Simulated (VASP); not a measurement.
# GeB17N18 (a cell with a defect) in VASP: a series of runs

Aim: see how the results for GeB17N18 (a cell with a defect) move with the level of theory and the settings. Levels: PBE, LDA. Tasks: single point.

All numbers are computed with VASP 6.6.1; they aren't measurements. Logs are shortened: lines on timing, memory, paths and dates and some standing lists are left out, and cuts for length are marked.

### 1 The cell of the first run

The cell holds a defect, 36 atoms: a = 7.465 Å, b = 7.465 Å, c = 6.495 Å, α = 90.00°, β = 90.00°, γ = 120.00°.

### 2 Single point, PBE

INCAR reads:

```
ALGO = Normal
EDIFF = 1E-6
ENCUT = 520
GGA = PE
GGA_COMPAT = F
ISIF = 2
ISMEAR = -1
LASPH = T
LCHARG = F
LREAL = Auto
LWAVE = F
NBANDS = 102
NELECT = 156.0
NELM = 120
PREC = Accurate
SIGMA = 0.01
```

KPOINTS reads:

```
k-points
0
Gamma
  1 1 1
```

POSCAR reads:

```
GeB17N18
1.0
    7.4650312844      0.0000000000      0.0000000000
   -3.7325156422      6.4649067324      0.0000000000
    0.0000000000      0.0000000000      6.4954828762
B N Ge
17 18 1
Direct
    0.0045336619      0.1668188982      0.2359003122
    0.3264296691      0.1614694946      0.7664104702
    0.0033682361      0.4989106790      0.2384991780
    0.3267742430      0.4995425637      0.7664164044
    0.0035337083      0.8335379619      0.2392271283
    0.3287218989      0.8313273543      0.7958795960
    0.3376324609      0.1677585233      0.2377693209
    0.6604662854      0.1613267088      0.7718386198
    0.3374458963      0.4989876679      0.2368977536
    0.3379567469      0.8335677083      0.2557709232
    0.6602738285      0.8334326758      0.7662593790
    0.6726325168      0.1679292864      0.2377552069
    0.9951338827      0.1647245711      0.7534577837
    0.6708060933      0.4996222230      0.2819331061
    0.9990780399      0.4995825548      0.7733307332
    0.6723322243      0.8334987052      0.2370625197
    0.9985161354      0.8334143588      0.7687017778
    0.2173762392      0.2754373239      0.7513698007
    0.1151427430      0.0561784116      0.2382577423
    0.2185031064      0.6085775380      0.7966583155
    0.1148131503      0.3891242308      0.2376516481
    0.2178123014      0.9421619034      0.7907629351
    0.1151087631      0.7226665755      0.2541024879
    0.5416951162      0.2572846979      0.7504083687
    0.4490153425      0.0565682943      0.2531989603
    0.5414868987      0.6187052748      0.7402590823
    0.4449782417      0.3876168762      0.2278329428
    0.5515364651      0.9421987269      0.7964346466
    0.4487353032      0.7225947736      0.2506099954
    0.8845929621      0.2755509897      0.7567741762
    0.7821118082      0.0561433521      0.2363098415
    0.9023751831      0.6177025902      0.7553996486
    0.7837338981      0.3876222604      0.2290925805
    0.8844198493      0.9423940584      0.7515458890
    0.7838266884      0.7258579337      0.2301668234
    0.6653607340      0.4975676910      0.6037028492
```

Potentials or basis: VASP PAW PBE potentials, release 64 (B, N, Ge_d).

Launch:

```sh
$ cat potpaw_PBE.64/B/POTCAR potpaw_PBE.64/N/POTCAR potpaw_PBE.64/Ge_d/POTCAR > POTCAR
$ mpirun -np 1 vasp_gam > vasp.out
```

OUTCAR:

```text
EDIFF = 1E-6
   ENCUT = 520
   GGA = PE
   ISIF = 2
   ISMEAR = -1
   LASPH = T
   LREAL = Auto
   NELECT = 156.0
   NELM = 120
   PREC = Accurate

 ion  position               nearest neighbor table
   1  0.005  0.167  0.236-  19 1.43  21 1.44  31 1.44
   2  0.326  0.161  0.766-  24 1.40  22 1.43  18 1.45
   3  0.003  0.499  0.238-  33 1.42  21 1.43  23 1.45
   4  0.327  0.500  0.766-  26 1.40  20 1.42  18 1.45
   5  0.004  0.834  0.239-  35 1.42  19 1.44  23 1.44
   6  0.329  0.831  0.796-  22 1.43  20 1.44  28 1.44
   7  0.338  0.168  0.238-  27 1.42  19 1.44  25 1.44
   8  0.660  0.161  0.772-  24 1.40  28 1.43  30 1.45
   9  0.337  0.499  0.237-  27 1.42  21 1.44  29 1.45
  10  0.338  0.834  0.256-  29 1.43  23 1.44  25 1.44
  11  0.660  0.833  0.766-  26 1.40  28 1.42  34 1.45
  12  0.673  0.168  0.238-  33 1.42  31 1.43  25 1.45
  13  0.995  0.165  0.753-  30 1.43  18 1.44  34 1.44
  14  0.671  0.500  0.282-  33 1.49  35 1.50  27 1.50  36 2.09
  15  0.999  0.500  0.773-  32 1.40  20 1.43  30 1.45
  16  0.672  0.833  0.237-  35 1.42  31 1.44  29 1.45
  17  0.999  0.833  0.769-  32 1.40  22 1.42  34 1.45
  18  0.217  0.275  0.751-  13 1.44   2 1.45   4 1.45
  19  0.115  0.056  0.238-   1 1.43   7 1.44   5 1.44
  20  0.219  0.609  0.797-   4 1.42  15 1.43   6 1.44
[... 13 lines left out ...]
  34  0.884  0.942  0.752-  13 1.44  17 1.45  11 1.45
  35  0.784  0.726  0.230-  16 1.42   5 1.42  14 1.50
  36  0.665  0.498  0.604-  26 1.82  32 1.82  24 1.82  14 2.09

  LATTYP: Found a hexagonal cell.
 ALAT       =     7.4650312844
 C/A-ratio  =     0.8701213202

  Lattice vectors:

 A1 = (   7.4650312844,   0.0000000000,   0.0000000000)
 A2 = (  -3.7325156422,   6.4649067324,   0.0000000000)
 A3 = (   0.0000000000,   0.0000000000,   6.4954828762)

Analysis of symmetry for initial positions (statically):
=====================================================================
 Subroutine PRICEL returns:
 Original cell was already a primitive cell.

 Routine SETGRP: Setting up the symmetry group for a
 hexagonal supercell.

 Subroutine GETGRP returns: Found  1 space group operations
 (whereof  1 operations were pure point group operations)
 out of a pool of 24 trial point group operations.

The static configuration has the point symmetry C_1 .

Analysis of symmetry for dynamics (positions and initial velocities):
=====================================================================
 Subroutine PRICEL returns:
 Original cell was already a primitive cell.

 Routine SETGRP: Setting up the symmetry group for a
 hexagonal supercell.

 Subroutine GETGRP returns: Found  1 space group operations
 (whereof  1 operations were pure point group operations)
 out of a pool of 24 trial point group operations.

The dynamic configuration has the point symmetry C_1 .

 Subroutine INISYM returns: Found  1 space group operations
 (whereof  1 operations are pure point group operations),
 and found     1 'primitive' translations

----------------------------------------------------------------------------------------

                                     Primitive cell

  volume of cell :     313.4768

  direct lattice vectors                    reciprocal lattice vectors
     7.465031284  0.000000000  0.000000000     0.133957911  0.077340636  0.000000000
    -3.732515642  6.464906732  0.000000000     0.000000000  0.154681273  0.000000000
     0.000000000  0.000000000  6.495482876     0.000000000  0.000000000  0.153953142

  length of vectors
     7.465031284  7.465031284  6.495482876     0.154681273  0.154681273  0.153953142

  position of ions in fractional coordinates (direct lattice)
     0.004533662  0.166818898  0.235900312
     0.326429669  0.161469495  0.766410470
     0.003368236  0.498910679  0.238499178
     0.326774243  0.499542564  0.766416404
     0.003533708  0.833537962  0.239227128
     0.328721899  0.831327354  0.795879596
[... 28 lines left out ...]
     0.783826688  0.725857934  0.230166823
     0.665360734  0.497567691  0.603702849

  ion indices of the primitive-cell ions
   primitive index   ion index
                 1           1
                 2           2
                 3           3
                 4           4
                 5           5
                 6           6
[... 28 lines left out ...]
                35          35
                36          36

----------------------------------------------------------------------------------------

 KPOINTS: k-points

Automatic generation of k-mesh.
 Grid dimensions read from file:
 generate k-points for:    1    1    1

 Generating k-lattice:

  Cartesian coordinates                     Fractional coordinates (reciprocal lattice)
     0.133957911  0.077340636  0.000000000     1.000000000 -0.000000000  0.000000000
     0.000000000  0.154681273  0.000000000     0.000000000  1.000000000  0.000000000
     0.000000000  0.000000000  0.153953142     0.000000000  0.000000000  1.000000000

  Length of vectors
     0.154681273  0.154681273  0.153953142

  Shift w.r.t. Gamma in fractional coordinates (k-lattice)
     0.000000000  0.000000000  0.000000000

 Subroutine IBZKPT returns following result:
 ===========================================

 Found      1 irreducible k-points:

 Following reciprocal coordinates:
            Coordinates               Weight
  0.000000  0.000000  0.000000      1.000000
   k-points           NKPTS =      1   k-points in BZ     NKDIM =      1   number of bands    NBANDS=    102
   number of dos      NEDOS =    301   number of ions     NIONS =     36
   total plane-waves  NPLWV = 150528
   dimension x,y,z NGX =    56 NGY =   56 NGZ =   48
   dimension x,y,z NGXF=   112 NGYF=  112 NGZF=   96
   ions per type =              17  18   1
   NGX,Y,Z   is equivalent  to a cutoff of  12.47, 12.47, 12.29 a.u.
   NGXF,Y,Z  is equivalent  to a cutoff of  24.94, 24.94, 24.57 a.u.
 SYSTEM =  unknown system
   PREC   = accura    normal or accurate (medium, high low for compatibility)
   ISTART =      0    job   : 0-new  1-cont  2-samecut
   ICHARG =      2    charge: 1-file 2-atom 10-const
   ISPIN  =      1    spin polarized calculation?
   LNONCOLLINEAR =      F non collinear calculations
   LSORBIT =      F    spin-orbit coupling
   LASPH  =      T    aspherical Exc in radial PAW
   ENCUT  =  520.0 eV  38.22 Ry    6.18 a.u.  13.88 13.88 12.08*2*pi/ulx,y,z
   NELM   =    120;   NELMIN=  2; NELMDL= -5     # of ELM steps
   EDIFF  = 0.1E-05   stopping-criterion for ELM
   LREAL  =      T    real-space projection
   EDIFFG = 0.1E-04   stopping-criterion for IOM
   NSW    =      0    number of steps for IOM
   IBRION =     -1    ionic relax: 0-MD 1-quasi-New 2-CG
   NFREE  =      0    steps in history (QN), initial steepest desc. (CG)
   ISIF   =      2    stress and relaxation
   ISYM   =      2    0-nonsym 1-usesym 2-fastsym
   POTIM  = 0.5000    time-step for ionic-motion
   TEBEG  =    0.0;   TEEND  =   0.0 temperature during run
   PSTRESS=    0.0 pullay stress
   NELECT =     156.0000    total number of electrons
   NUPDOWN=      -1.0000    fix difference up-down
   EMIN   =  10.00;   EMAX   =-10.00  energy-range for DOS
   EFERMI =   0.00;   METHOD = LEGACY
   ISMEAR =    -1;   SIGMA  =   0.01  broadening in eV -4-tet -1-fermi 0-gaus
   EFERMI_NEDOS =   21; number of points for ismear=-14 and -15
   IALGO  =     38    algorithm
   IMIX   =      4    mixing-type and parameters
     AMIX     =   0.40;   BMIX     =  1.00
     AMIX_MAG =   1.60;   BMIX_MAG =  1.00
  volume/ion in A,a.u.               =       8.71        58.76
  Fermi-wavevector in a.u.,A,eV,Ry     =   1.297322  2.451584 22.899223  1.683045
  Thomas-Fermi vector in A             =   2.428722
   LORBIT       =      0    0 simple, 1 ext, 2 COOP (PROOUT), +10 PAW based schemes
   GGA     = PE    functional components
   LHFCALC =     F    Hartree Fock is set to
   AEXX    =    0.0000 exact exchange contribution
   IVDW    =     0    specifies the selected vdW correction
   LEPSILON=     F    determine dielectric tensor
   LRPA    =     F    only Hartree local field effects (RPA)
 non-spin polarized calculation
  energy-cutoff  :      520.00
  volume of cell :      313.48
 maximum number of plane-waves:      4207
 NGX is ok and might be reduce to    54

 number of electron     155.9999986 magnetization

 Free energy of the ion-electron system (eV)
  ---------------------------------------------------
  ext. energy  EPLUGINS =         0.00000000
  ---------------------------------------------------
  free energy    TOTEN  =      -300.58687934 eV

  energy without entropy =     -300.58687934  energy(sigma->0) =     -300.58687934

 E-fermi :   3.8783     XC(G=0): -10.4791

 val. band max:        3.5857472518   @ k =   0.0000   0.0000   0.0000
 cond. band min:       6.3516104243   @ k =   0.0000   0.0000   0.0000
 fundamental gap:      2.7658631725
 Fermi energy:         3.8783307860

 k-point     1 :       0.0000    0.0000    0.0000
  band No.  band energies     occupation
      1     -19.6393      2.00000
      2     -19.6370      2.00000
      3     -19.4491      2.00000
      4     -19.4468      2.00000
      5     -19.3742      2.00000
      6     -15.0096      2.00000
[... 82 lines left out ...]
     89       9.9833      0.00000
     90      10.0440      0.00000
 [bands above 90 left out]

------------------------ aborting loop because EDIFF is reached ----------------------------------------

  FORCE on cell =-STRESS in cart. coord.  units (eV):
  Direction    XX          YY          ZZ          XY          YZ          ZX
  --------------------------------------------------------------------------------------
  -------------------------------------------------------------------------------------
  Total       41.9177959     41.2319740     29.3282484     -0.4435099      0.1548032     -0.1512766
  in kB      214.2415409    210.7363103    149.8964577     -2.2667760      0.7911980     -0.7731737
  external PRESSURE =     191.6247696 kB  Pullay stress =       0.0000000 kB

 VOLUME and BASIS-vectors are now :
 -----------------------------------------------------------------------------
  energy-cutoff  :      520.00
  volume of cell :      313.48
      direct lattice vectors                 reciprocal lattice vectors
     7.465031284  0.000000000  0.000000000     0.133957911  0.077340636  0.000000000
    -3.732515642  6.464906732  0.000000000     0.000000000  0.154681273  0.000000000
     0.000000000  0.000000000  6.495482876     0.000000000  0.000000000  0.153953142

 POSITION                                       TOTAL-FORCE (eV/Angst)
 -----------------------------------------------------------------------------------
     -0.58881      1.07847      1.53229        -0.206951      0.094995      0.122627
      1.83412      1.04389      4.97821         0.071713     -0.165761      0.047471
     -1.83705      3.22541      1.54917        -0.135335      0.299350     -0.020356
      0.57483      3.22950      4.97824         0.198303     -0.123235     -0.092118
     -3.08481      5.38875      1.55390         0.010877      0.079836     -0.036121
     -0.64902      5.37445      5.16962         0.178807     -0.081039      0.071488
[... 28 lines left out ...]
      3.14201      4.69260      1.49504         0.080396     -0.400760      0.282283
      3.10976      3.21673      3.92134         0.009049     -0.038706      0.614939
 -----------------------------------------------------------------------------------
    total drift:                               -0.001286      0.005456     -0.001866

  FREE ENERGIE OF THE ION-ELECTRON SYSTEM (eV)
  ---------------------------------------------------
  free  energy   TOTEN  =      -300.5868793439 eV

  energy  without entropy=     -300.5868793439  energy(sigma->0) =     -300.58687934
```

Run time: 71 s. Hardware: 1 thread of Intel Xeon (Emerald Rapids), shared host; peak memory 0.36 GiB.

What came out:

```yaml
Free_energy: -300.5869 eV
Largest_force: 0.675 eV/Å
```

Forces in eV/Å, atoms in the order of the input:
```
B   -0.207  0.095  0.123
B    0.072 -0.166  0.047
B   -0.135  0.299 -0.020
B    0.198 -0.123 -0.092
B    0.011  0.080 -0.036
B    0.179 -0.081  0.071
B   -0.040 -0.012 -0.021
B    0.154 -0.059 -0.019
B   -0.218  0.240 -0.021
B   -0.140  0.112  0.068
B    0.187 -0.077 -0.048
B   -0.315 -0.034 -0.041
B    0.138 -0.087 -0.065
B   -0.094  0.083 -0.664
B    0.163 -0.140  0.026
B   -0.308  0.081 -0.015
B    0.139 -0.021  0.036
N   -0.101  0.086 -0.036
N    0.041 -0.051 -0.077
N   -0.256  0.176  0.308
N    0.262 -0.264 -0.047
N   -0.130  0.125  0.317
N    0.082 -0.163  0.028
N    0.027  0.308 -0.530
N    0.123 -0.056  0.010
N    0.023 -0.018 -0.421
N    0.434  0.048  0.275
N   -0.232  0.050  0.300
N    0.206 -0.129  0.049
N   -0.143  0.088 -0.086
N    0.358 -0.072 -0.029
N   -0.284 -0.050 -0.510
N   -0.180  0.094  0.255
N   -0.103  0.077 -0.032
N    0.080 -0.401  0.282
Ge   0.009 -0.039  0.615
```

Levels at points of the mesh, in eV from the Fermi level:
| k point | band 75 | band 76 | band 77 | band 78 | band 79 | band 80 | band 81 | band 82 |
| --- | --- | --- | --- | --- | --- | --- | --- | --- |
| (0.00, 0.00, 0.00) | -0.93 | -0.65 | -0.62 | -0.29 | 2.47 | 3.62 | 4.63 | 5.15 |

Caveat: the k points lie up to 0.97 Å⁻¹ apart, too coarse for converged energies, forces and pressures; the cell carries a net charge on a neutralising background, which shifts energy and pressure; the cell is charged against a uniform background, so pressure and absolute levels hang on convention.

### 3 Single point, LDA

INCAR reads:

```
ALGO     = Normal         # electronic algorithm
EDIFF    = 1E-6           # SCF threshold, eV
ENCUT    = 520            # plane-wave cutoff, eV
GGA_COMPAT= F            
ISIF     = 2              # what is computed and relaxed
ISMEAR   = -1             # smearing method
LASPH    = T              # aspherical terms in the spheres
LCHARG   = F              # write CHGCAR
LREAL    = Auto         
LWAVE    = F              # write WAVECAR
NBANDS   = 102            # bands
NELECT   = 154.0        
NELM     = 120            # most SCF steps
PREC     = Accurate       # precision mode
SIGMA    = 0.01           # smearing width, eV
```

KPOINTS reads:

```
Automatic mesh
0
Gamma
  1 1 1
  0.25 0.25 0.25
```

POSCAR reads:

```
GeB17N18
1.0
    7.4650312844      0.0000000000      0.0000000000
   -3.7325156422      6.4649067324      0.0000000000
    0.0000000000      0.0000000000      6.4954828762
B N Ge
17 18 1
Direct
    0.1125322799      0.2209126158      0.2526845964
    0.2161578582      0.1065878967      0.7454313167
    0.1137736123      0.5553972073      0.2546965178
    0.2166592149      0.4467580948      0.7460568644
    0.1136306933      0.8875788622      0.2517782010
    0.2223864706      0.7791353033      0.7063618471
    0.4432880613      0.2149333588      0.2432064553
    0.5549584671      0.1063010669      0.7399735154
    0.4434730877      0.5578129702      0.2431478993
    0.4458247940      0.8874807623      0.2548004549
    0.5547944878      0.7847775087      0.7461012670
    0.7802473442      0.2210444346      0.2530532708
    0.8886929281      0.1127247022      0.7467834340
    0.7863406514      0.5579250396      0.2428995376
    0.8952651963      0.4465845720      0.7411280854
    0.7803198850      0.8887100960      0.2527613648
    0.8950167370      0.7852778673      0.7467140615
    0.1111822590      0.2235951813      0.7529857841
    0.2239732755      0.1104375423      0.2510151096
    0.1117026549      0.5563609677      0.7037911800
    0.2242120016      0.4439509763      0.2536787433
    0.1114487978      0.8900003524      0.7105875794
    0.2240096056      0.7772237287      0.2481427978
    0.4315208800      0.1969822546      0.7789629302
    0.5573392553      0.1106874261      0.2529026923
    0.4301223601      0.5713385513      0.7932345869
    0.5573942589      0.4437813112      0.2036520513
    0.4452021909      0.8896984989      0.7036207368
    0.5572144432      0.7770270176      0.2535236217
    0.7779732608      0.2235636816      0.7473461711
    0.8905712477      0.1106207024      0.2539597391
    0.8055706177      0.5704683725      0.7828337636
    0.8906555300      0.4439244338      0.2524694281
    0.7778307182      0.8901704896      0.7530216938
    0.8907475692      0.7772527606      0.2511208657
    0.5562274048      0.4445876171      0.8875019122
```

Potentials or basis: VASP PAW LDA potentials, release 64 (B, N, Ge_d).

Launch:

```sh
$ cat potpaw_LDA.64/B/POTCAR potpaw_LDA.64/N/POTCAR potpaw_LDA.64/Ge_d/POTCAR > POTCAR
$ mpirun -np 1 vasp_std > vasp.out
```

It took 8.6 min on 1 thread of Intel Xeon (Emerald Rapids), shared host; peak memory 0.36 GiB.

Results (log left out):

```yaml
Free_energy: -345.1413 eV
Largest_force: 0.294 eV/Å
```

Forces on the atoms (eV/Å):
```
B   -0.193  0.117  0.003
B    0.147 -0.122 -0.067
B   -0.200  0.087 -0.013
B    0.204 -0.088  0.095
B   -0.176  0.095  0.066
B    0.134 -0.075 -0.071
B   -0.129  0.093 -0.054
B    0.163 -0.068 -0.023
B   -0.158  0.077  0.038
B   -0.179  0.142 -0.013
B    0.168 -0.140  0.102
B   -0.179  0.099  0.010
B    0.153 -0.095  0.006
B   -0.148  0.074 -0.055
B    0.138 -0.086 -0.013
B   -0.209  0.097 -0.003
B    0.180 -0.054 -0.058
N   -0.141  0.067 -0.041
N    0.181 -0.089 -0.012
N   -0.192  0.135  0.138
N    0.182 -0.101 -0.034
N   -0.206  0.120  0.034
N    0.191 -0.111  0.061
N   -0.049  0.208  0.186
N    0.131 -0.155 -0.026
N   -0.071  0.035 -0.105
N    0.114 -0.070 -0.139
N   -0.230  0.116  0.140
N    0.198 -0.096 -0.025
N   -0.126  0.060  0.011
N    0.219 -0.116  0.005
N   -0.233 -0.096  0.149
N    0.182 -0.041 -0.010
N   -0.107  0.105 -0.034
N    0.180 -0.120 -0.010
Ge   0.063 -0.005 -0.238
```

Levels at points of the mesh, in eV from the Fermi level:
```csv
k point,band 75,band 76,band 77,band 78,band 79,band 80
"(0.25, 0.25, 0.25)",-0.62,-0.58,-0.29,3.68,3.98,4.18
```

Caveat: the cell carries a net charge on a neutralising background, which shifts energy and pressure; the cell is charged against a uniform background, so pressure and absolute levels hang on convention.

[end of part 1 of 2]
